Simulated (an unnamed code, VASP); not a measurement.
Ag in VASP and in the unnamed code

File INCAR:

```
SYSTEM = Ag
PREC = Accurate
ENCUT = 520
EDIFF = 1E-7
ISMEAR = 0
SIGMA = 0.1
LREAL = .False.
LASPH = .True.
NELM = 100
ALGO = Normal
ISIF = 2
LWAVE = .False.
LCHARG = .True.
LDIPOL = .True.
IDIPOL = 3
DIPOL = 0.5 0.5 0.500
GGA = PS
LELF = .True.
LVHAR = .True.
LVACPOTAV = .True.
NBANDS = 48
```

Contents of KPOINTS:

```
Automatic mesh
0
Gamma
  12 12 1
  0 0 0
```

Contents of POSCAR:

```
Ag
1.0
    2.8687411796      0.0000000000      0.0000000000
   -1.4343705898      2.4844027385      0.0000000000
    0.0000000000      0.0000000000     21.0393450970
Ag
7
Direct
    0.0000000000      0.0000000000      0.1663549879
    0.6666666667      0.3333333333      0.2774792490
    0.3333333333      0.6666666667      0.3886035100
    0.6666666667      0.3333333333      0.5000000000
    0.3333333333      0.6666666667      0.6111242610
    0.0000000000      0.0000000000      0.7222485220
    0.3333333333      0.6666666667      0.8336450121
```

Input for the unnamed code:

```yaml
crystal:
  lattice:
    - [2.8687411796, 0.0, 0.0]
    - [-1.4343705898, 2.4844027385, 0.0]
    - [0.0, 0.0, 21.039345097]
  atoms:
    - { symbol: Ag, position: [0.0, 0.0, 0.1663549879] }
    - { symbol: Ag, position: [0.6666666667, 0.3333333333, 0.277479249] }
    - { symbol: Ag, position: [0.3333333333, 0.6666666667, 0.38860351] }
    - { symbol: Ag, position: [0.6666666667, 0.3333333333, 0.5] }
    - { symbol: Ag, position: [0.3333333333, 0.6666666667, 0.611124261] }
    - { symbol: Ag, position: [0.0, 0.0, 0.722248522] }
    - { symbol: Ag, position: [0.3333333333, 0.6666666667, 0.8336450121] }
basis:
  ecutwfc: 420
kpoints:
  mp_grid: { grid: [12, 12, 1] }
hamiltonian:
  xc: pbesol
scf:
  occupations: { method: gaussian, width: 0.1 }
output:
  forces: true
  stress: true
  eigenvalues: true
efield:
  axis: 3
  dipole_correction: true
  ramp_width: 0.04
```

Alike in both runs: task single point; functional PBEsol; k mesh 12 × 12 × 1; occupations gaussian, width 0.1 eV; no spin polarisation.

|  | VASP | unnamed code |
| --- | --- | --- |
| version | VASP 6.6.1 | unnamed code |
| potentials or method | VASP PAW PBE potentials, release 64 (Ag) | scalar-relativistic, plane waves, PAW |
| plane-wave cutoff (eV) | 520 | 420 |
| valence electrons in the cell | 77 | 133 |

VASP gave:

| Item | Value |
| --- | --- |
| gap on the k mesh at the Fermi level (eV) | none |
| rms of the force components (eV/Å) | 0.016 |

**Question.** What did the unnamed code give for the same quantities?

**Answer.** gap on the k mesh at the Fermi level (eV): none; rms of the force components (eV/Å): 0.015.

VASP's potentials were made for PBE, not for PBEsol. Atom by atom the forces differ by 0.002 eV/Å (rms over components). A gap of «none» marks a metal or a gap that the smearing closes. The functional is the same, so the differences come from potentials, cutoffs and numerics. VASP's potentials hold 77 valence electrons a cell and the unnamed code's 133, so a difference there can come from the potentials and not from the codes. The unnamed code's warnings: vacuum density over bound.

Cost of the runs:

- unnamed code: 16 s of wall time on 1 thread of an AMD EPYC 7R43 (Zen 3), started by `dft run input.yaml --threads 1 --pin off --max-ram 2560MiB --backend cpu --events-out ev --progress --plain --runs-dir out`.

Each run was timed once on a shared host, so it is rough. A run may also have computed things that aren't shown. The unnamed code was a development build.
